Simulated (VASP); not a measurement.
# MnO2 (P4_2/mnm) in VASP: notebook

MnO2 is run at these levels: PBE, r2SCAN; tasks: single point.

Program: VASP 6.6.1. These are calculated values, not measurements. Logs are shortened: lines on timing, memory, paths and dates and some standing lists are left out, and cuts for length are marked.

### 1 The cell of the first run

It takes space group P4_2/mnm (No. 136, tetragonal). Conventional cell: a = 4.398 Å, b = 4.398 Å, c = 2.873 Å, α = 90.00°, β = 90.00°, γ = 90.00°. Within 2.5 Å of Mn (site symmetry mmm) lie 6 O at 1.88 to 1.90 Å. Within 2.5 Å of O (site symmetry m2m) lie 3 Mn at 1.88 to 1.90 Å and 1 O at 2.42 Å.

### 2 Single point, PBE

INCAR reads:

```
SYSTEM = MnO2
PREC = Accurate
ENCUT = 600
EDIFF = 1E-6
ISMEAR = -1
SIGMA = 0.05
LREAL = .False.
LASPH = .True.
NELM = 120
ALGO = Normal
ISIF = 2
LWAVE = .False.
LCHARG = .False.
GGA = PE
NBANDS = 36
GGA_COMPAT = .False.
```

KPOINTS reads:

```
Automatic mesh
0
Gamma
  6 6 10
  0 0 0
```

POSCAR reads:

```
MnO2
1.0
    4.3983000000      0.0000000000      0.0000000000
    0.0000000000      4.3983000000      0.0000000000
    0.0000000000      0.0000000000      2.8730000000
Mn O
2 4
Direct
    0.0000000000      0.0000000000      0.0000000000
    0.5000000000      0.5000000000      0.5000000000
    0.3051500000      0.3051500000      0.0000000000
    0.1948500000      0.8051500000      0.5000000000
    0.6948500000      0.6948500000      0.0000000000
    0.8051500000      0.1948500000      0.5000000000
```

Potentials or basis: VASP PAW PBE potentials, release 64 (Mn_sv, O).

The run is started by

```
> cat potpaw_PBE.64/Mn_sv/POTCAR potpaw_PBE.64/O/POTCAR > POTCAR
> mpirun -np 1 vasp_std > vasp.out
```

OUTCAR:

```text
SYSTEM = MnO2
   PREC = Accurate
   ENCUT = 600
   EDIFF = 1E-6
   ISMEAR = -1
   LREAL = .False.
   LASPH = .True.
   NELM = 120
   ISIF = 2
   GGA = PE

 ion  position               nearest neighbor table
   1  0.000  0.000  0.000-   4 1.88   6 1.88   4 1.88   6 1.88   5 1.90   3 1.90
   2  0.500  0.500  0.500-   3 1.88   5 1.88   3 1.88   5 1.88   4 1.90   6 1.90
   3  0.305  0.305  0.000-   2 1.88   2 1.88   1 1.90
   4  0.195  0.805  0.500-   1 1.88   1 1.88   2 1.90
   5  0.695  0.695  0.000-   2 1.88   2 1.88   1 1.90
   6  0.805  0.195  0.500-   1 1.88   1 1.88   2 1.90

  LATTYP: Found a simple tetragonal cell.
 ALAT       =     4.3983000000
 C/A-ratio  =     0.6532069209

  Lattice vectors:

 A1 = (   4.3983000000,   0.0000000000,   0.0000000000)
 A2 = (   0.0000000000,   4.3983000000,   0.0000000000)
 A3 = (   0.0000000000,   0.0000000000,   2.8730000000)

Analysis of symmetry for initial positions (statically):
=====================================================================
 Subroutine PRICEL returns:
 Original cell was already a primitive cell.

 Routine SETGRP: Setting up the symmetry group for a
 simple tetragonal supercell.

 Subroutine GETGRP returns: Found 16 space group operations
 (whereof  8 operations were pure point group operations)
 out of a pool of 16 trial point group operations.

The static configuration has the point symmetry D_2h.
 The point group associated with its full space group is D_4h.

Analysis of symmetry for dynamics (positions and initial velocities):
=====================================================================
 Subroutine PRICEL returns:
 Original cell was already a primitive cell.

 Routine SETGRP: Setting up the symmetry group for a
 simple tetragonal supercell.

 Subroutine GETGRP returns: Found 16 space group operations
 (whereof  8 operations were pure point group operations)
 out of a pool of 16 trial point group operations.

The dynamic configuration has the point symmetry D_2h.
 The point group associated with its full space group is D_4h.

 Subroutine INISYM returns: Found 16 space group operations
 (whereof  8 operations are pure point group operations),
 and found     1 'primitive' translations

----------------------------------------------------------------------------------------

                                     Primitive cell

  volume of cell :      55.5783

  direct lattice vectors                    reciprocal lattice vectors
     4.398300000  0.000000000  0.000000000     0.227360571  0.000000000  0.000000000
     0.000000000  4.398300000  0.000000000     0.000000000  0.227360571  0.000000000
     0.000000000  0.000000000  2.873000000     0.000000000  0.000000000  0.348068221

  length of vectors
     4.398300000  4.398300000  2.873000000     0.227360571  0.227360571  0.348068221

  position of ions in fractional coordinates (direct lattice)
     0.000000000  0.000000000  0.000000000
     0.500000000  0.500000000  0.500000000
     0.305150000  0.305150000  0.000000000
     0.194850000  0.805150000  0.500000000
     0.694850000  0.694850000  0.000000000
     0.805150000  0.194850000  0.500000000

  ion indices of the primitive-cell ions
   primitive index   ion index
                 1           1
                 2           2
                 3           3
                 4           4
                 5           5
                 6           6

----------------------------------------------------------------------------------------

 KPOINTS: Automatic mesh

Automatic generation of k-mesh.
 Grid dimensions read from file:
 generate k-points for:    6    6   10

 Generating k-lattice:

  Cartesian coordinates                     Fractional coordinates (reciprocal lattice)
     0.037893429  0.000000000  0.000000000     0.166666667  0.000000000  0.000000000
     0.000000000  0.037893429  0.000000000     0.000000000  0.166666667  0.000000000
     0.000000000  0.000000000  0.034806822     0.000000000  0.000000000  0.100000000

  Length of vectors
     0.037893429  0.037893429  0.034806822

  Shift w.r.t. Gamma in fractional coordinates (k-lattice)
     0.000000000  0.000000000  0.000000000

 Subroutine IBZKPT returns following result:
 ===========================================

 Found     60 irreducible k-points:

 Following reciprocal coordinates:
            Coordinates               Weight
  0.000000  0.000000  0.000000      1.000000
  0.166667  0.000000  0.000000      4.000000
  0.333333  0.000000  0.000000      4.000000
  0.500000  0.000000  0.000000      2.000000
  0.166667  0.166667  0.000000      4.000000
  0.333333  0.166667  0.000000      8.000000
[... 16 lines left out ...]
  0.333333  0.000000  0.200000      8.000000
  0.500000  0.000000  0.200000      4.000000
 [... further k-points ...]
   k-points           NKPTS =     60   k-points in BZ     NKDIM =     60   number of bands    NBANDS=     36
   number of dos      NEDOS =    301   number of ions     NIONS =      6
   total plane-waves  NPLWV =  31104
   dimension x,y,z NGX =    36 NGY =   36 NGZ =   24
   dimension x,y,z NGXF=    72 NGYF=   72 NGZF=   48
   ions per type =               2   4
   NGX,Y,Z   is equivalent  to a cutoff of  13.61, 13.61, 13.89 a.u.
   NGXF,Y,Z  is equivalent  to a cutoff of  27.21, 27.21, 27.78 a.u.
 SYSTEM =  MnO2
   PREC   = accura    normal or accurate (medium, high low for compatibility)
   ISTART =      0    job   : 0-new  1-cont  2-samecut
   ICHARG =      2    charge: 1-file 2-atom 10-const
   ISPIN  =      1    spin polarized calculation?
   LNONCOLLINEAR =      F non collinear calculations
   LSORBIT =      F    spin-orbit coupling
   LASPH  =      T    aspherical Exc in radial PAW
   ENCUT  =  600.0 eV  44.10 Ry    6.64 a.u.   8.78  8.78  5.74*2*pi/ulx,y,z
   NELM   =    120;   NELMIN=  2; NELMDL= -5     # of ELM steps
   EDIFF  = 0.1E-05   stopping-criterion for ELM
   LREAL  =      F    real-space projection
   EDIFFG = 0.1E-04   stopping-criterion for IOM
   NSW    =      0    number of steps for IOM
   IBRION =     -1    ionic relax: 0-MD 1-quasi-New 2-CG
   NFREE  =      0    steps in history (QN), initial steepest desc. (CG)
   ISIF   =      2    stress and relaxation
   ISYM   =      2    0-nonsym 1-usesym 2-fastsym
   POTIM  = 0.5000    time-step for ionic-motion
   TEBEG  =    0.0;   TEEND  =   0.0 temperature during run
   PSTRESS=    0.0 pullay stress
   NELECT =      54.0000    total number of electrons
   NUPDOWN=      -1.0000    fix difference up-down
   EMIN   =  10.00;   EMAX   =-10.00  energy-range for DOS
   EFERMI =   0.00;   METHOD = LEGACY
   ISMEAR =    -1;   SIGMA  =   0.05  broadening in eV -4-tet -1-fermi 0-gaus
   EFERMI_NEDOS =   21; number of points for ismear=-14 and -15
   IALGO  =     38    algorithm
   IMIX   =      4    mixing-type and parameters
     AMIX     =   0.40;   BMIX     =  1.00
     AMIX_MAG =   1.60;   BMIX_MAG =  1.00
  volume/ion in A,a.u.               =       9.26        62.51
  Fermi-wavevector in a.u.,A,eV,Ry     =   1.621453  3.064101 35.771202  2.629109
  Thomas-Fermi vector in A             =   2.715226
   LORBIT       =      0    0 simple, 1 ext, 2 COOP (PROOUT), +10 PAW based schemes
   GGA     = PE    functional components
   LHFCALC =     F    Hartree Fock is set to
   AEXX    =    0.0000 exact exchange contribution
   IVDW    =     0    specifies the selected vdW correction
   LEPSILON=     F    determine dielectric tensor
   LRPA    =     F    only Hartree local field effects (RPA)
 non-spin polarized calculation
  energy-cutoff  :      600.00
  volume of cell :       55.58
 maximum number of plane-waves:      1887
 NGX is ok and might be reduce to    36
   NGX = 17   NGY = 17   NGZ = 11

 number of electron      53.9999939 magnetization

 Free energy of the ion-electron system (eV)
  ---------------------------------------------------
  ext. energy  EPLUGINS =         0.00000000
  ---------------------------------------------------
  free energy    TOTEN  =       -46.83800632 eV

  energy without entropy =      -46.75653849  energy(sigma->0) =      -46.79727240

 E-fermi :   6.7602     XC(G=0): -12.0913

 val. band max:        6.7582141922   @ k =   0.3333   0.0000   0.1000
 cond. band min:       6.7639741768   @ k =   0.0000   0.0000   0.3000
 fundamental gap:      0.0057599847
 Fermi energy:         6.7602302615

 k-point     1 :       0.0000    0.0000    0.0000
  band No.  band energies     occupation
      1     -73.2841      2.00000
      2     -73.2809      2.00000
      3     -42.1151      2.00000
      4     -42.1151      2.00000
      5     -41.9661      2.00000
      6     -41.9661      2.00000
[... 28 lines left out ...]
     35      14.5066      0.00000
     36      17.9638      0.00000

 k-point     2 :       0.1667    0.0000    0.0000
  band No.  band energies     occupation
      1     -73.2839      2.00000
      2     -73.2811      2.00000
      3     -42.1148      2.00000
      4     -42.1147      2.00000
      5     -41.9667      2.00000
      6     -41.9666      2.00000
[... 28 lines left out ...]
     35      14.8782      0.00000
     36      17.9488      0.00000

 k-point     3 :       0.3333    0.0000    0.0000
  band No.  band energies     occupation
      1     -73.2833      2.00000
      2     -73.2817      2.00000
      3     -42.1138      2.00000
      4     -42.1138      2.00000
      5     -41.9673      2.00000
      6     -41.9672      2.00000
[... 28 lines left out ...]
     35      15.7911      0.00000
     36      17.6506      0.00000
[... 742 lines left out ...]
 k-point    23 :       0.3333    0.0000    0.2000
  band No.  band energies     occupation
      1     -73.2799      2.00000
      2     -73.2786      2.00000
      3     -42.1108      2.00000
      4     -42.1107      2.00000
      5     -41.9609      2.00000
      6     -41.9607      2.00000
[... 28 lines left out ...]
     35      16.7364      0.00000
     36      18.6410      0.00000

 k-point    24 :       0.5000    0.0000    0.2000
  band No.  band energies     occupation
      1     -73.2793      2.00000
      2     -73.2793      2.00000
      3     -42.1107      2.00000
      4     -42.1107      2.00000
      5     -41.9613      2.00000
      6     -41.9613      2.00000
[... 28 lines left out ...]
     35      17.7196      0.00000
     36      17.7196      0.00000

 [... further k-points ...]

------------------------ aborting loop because EDIFF is reached ----------------------------------------

  FORCE on cell =-STRESS in cart. coord.  units (eV):
  Direction    XX          YY          ZZ          XY          YZ          ZX
  --------------------------------------------------------------------------------------
  -------------------------------------------------------------------------------------
  Total       -2.0336266     -2.0336266     -4.2699879      0.0000000      0.0000000      0.0000000
  in kB      -58.6241386    -58.6241386   -123.0925887      0.0000000      0.0000000      0.0000000
  external PRESSURE =     -80.1136219 kB  Pullay stress =       0.0000000 kB

 VOLUME and BASIS-vectors are now :
 -----------------------------------------------------------------------------
  energy-cutoff  :      600.00
  volume of cell :       55.58
      direct lattice vectors                 reciprocal lattice vectors
     4.398300000  0.000000000  0.000000000     0.227360571  0.000000000  0.000000000
     0.000000000  4.398300000  0.000000000     0.000000000  0.227360571  0.000000000
     0.000000000  0.000000000  2.873000000     0.000000000  0.000000000  0.348068221

 POSITION                                       TOTAL-FORCE (eV/Angst)
 -----------------------------------------------------------------------------------
      0.00000      0.00000      0.00000         0.000000     -0.000000      0.000000
      2.19915      2.19915      1.43650         0.000000     -0.000000      0.000000
      1.34214      1.34214      0.00000        -0.187550     -0.187550      0.000000
      0.85701      3.54129      1.43650         0.187550     -0.187550      0.000000
      3.05616      3.05616      0.00000         0.187550      0.187550      0.000000
      3.54129      0.85701      1.43650        -0.187550      0.187550      0.000000
 -----------------------------------------------------------------------------------
    total drift:                                0.000000      0.000000      0.000000

  FREE ENERGIE OF THE ION-ELECTRON SYSTEM (eV)
  ---------------------------------------------------
  free  energy   TOTEN  =       -46.8380063152 eV

  energy  without entropy=      -46.7565384922  energy(sigma->0) =      -46.79727240
```

Run time: 58 s. Hardware: 1 thread of Intel Xeon 6975P-C (Granite Rapids), shared host; peak memory 0.24 GiB.

Results:

* Free energy: -46.8380 eV
* Pressure: -8.0 GPa
* Largest force: 0.265 eV/Å
* Band gap on the k mesh: zero (bands 27 and 28 overlap by 0.94 eV)

Forces on the atoms (eV/Å):
```
Mn   0.000  0.000  0.000
Mn   0.000  0.000  0.000
O   -0.188 -0.188  0.000
O    0.188 -0.188  0.000
O    0.188  0.188  0.000
O   -0.188  0.188  0.000
```

Caveat: the cell stands under tension; the run has no spin polarisation; semilocal functionals often make such compounds metallic where correlation or magnetic order opens a gap, which also shifts bond lengths.

### 3 Single point, r2SCAN

POSCAR is that of step 2.

INCAR.step1 reads:

```
SYSTEM = MnO2
PREC = Accurate ; ENCUT = 520
ISMEAR = -1 ; SIGMA = 0.05
LREAL = .FALSE. ; LASPH = .TRUE.
NELM = 80 ; NBANDS = 34
GGA = PE ; ALGO = Normal
EDIFF = 1E-4 ; LWAVE = .TRUE.
LCHARG = .FALSE.
```

INCAR.step2 reads:

```
SYSTEM = MnO2
PREC = Accurate ; ENCUT = 520
EDIFF = 1E-6 ; ISMEAR = -1
SIGMA = 0.05 ; LREAL = .FALSE.
LASPH = .TRUE. ; NELM = 80
ALGO = Normal ; ISIF = 2
LWAVE = .FALSE. ; LCHARG = .TRUE.
METAGGA = R2SCAN ; LMIXTAU = .TRUE.
LELF = .TRUE. ; LVHAR = .TRUE.
NBANDS = 34 ; ISTART = 1
```

KPOINTS reads:

```
regular mesh
0
G
  6 6 10
  0 0 0
```

Potentials or basis: VASP PAW PBE potentials, release 64 (Mn_pv, O).

The run is started by

```
> cat potpaw_PBE.64/Mn_pv/POTCAR potpaw_PBE.64/O/POTCAR > POTCAR
> cp INCAR.step1 INCAR
> mpirun -np 1 vasp_std > vasp.out
> cp INCAR.step2 INCAR
> mpirun -np 1 vasp_std > vasp.out
```

It took 6.2 min on 1 thread of Intel Xeon 6975P-C (Granite Rapids), shared host; peak memory 0.23 GiB.

Results (log left out):

```yaml
Free_energy: -62.2628 eV
Pressure: -13.0 GPa
Largest_force: 0.298 eV/Å
Band_gap_on_the_k_mesh: zero (bands 25 and 26 overlap by 0.92 eV)
```

Forces on the atoms (eV/Å):
```
Mn   0.000  0.000  0.000
Mn   0.000  0.000  0.000
O   -0.211 -0.211  0.000
O    0.211 -0.211  0.000
O    0.211  0.211  0.000
O   -0.211  0.211  0.000
```

Stress tensor (GPa, compression positive):
```
-11.48   0.00   0.00
  0.00 -11.48   0.00
  0.00   0.00 -15.96
```

Levels at points of the mesh, in eV from the Fermi level:
```tsv
k point	band 21	band 22	band 23	band 24	band 25	band 26	band 27	band 28	band 29	band 30
(0.00, 0.00, 0.00)	-1.42	-1.19	-1.00	-0.63	-0.63	-0.55	-0.43	1.23	1.41	4.02
(0.50, 0.00, 0.00)	-1.87	-1.87	-0.28	-0.28	-0.03	-0.03	0.64	0.64	3.34	3.34
(0.50, 0.50, 0.00)	-2.31	-2.31	-0.90	-0.90	-0.61	-0.61	1.08	1.08	2.84	2.84
(0.00, 0.00, 0.50)	-2.99	-2.99	-0.11	-0.11	0.19	0.19	1.00	1.00	2.52	2.52
(0.50, 0.00, 0.50)	-2.16	-2.16	-0.94	-0.94	-0.11	-0.11	1.14	1.14	1.86	1.86
(0.50, 0.50, 0.50)	-1.97	-1.97	-0.10	-0.10	-0.07	-0.07	0.41	0.41	3.04	3.04
```

Caveat: the cell stands under tension; the PAW data sets were made with another functional, which shifts forces and pressure a little; the run has no spin polarisation; semilocal functionals often make such compounds metallic where correlation or magnetic order opens a gap, which also shifts bond lengths.
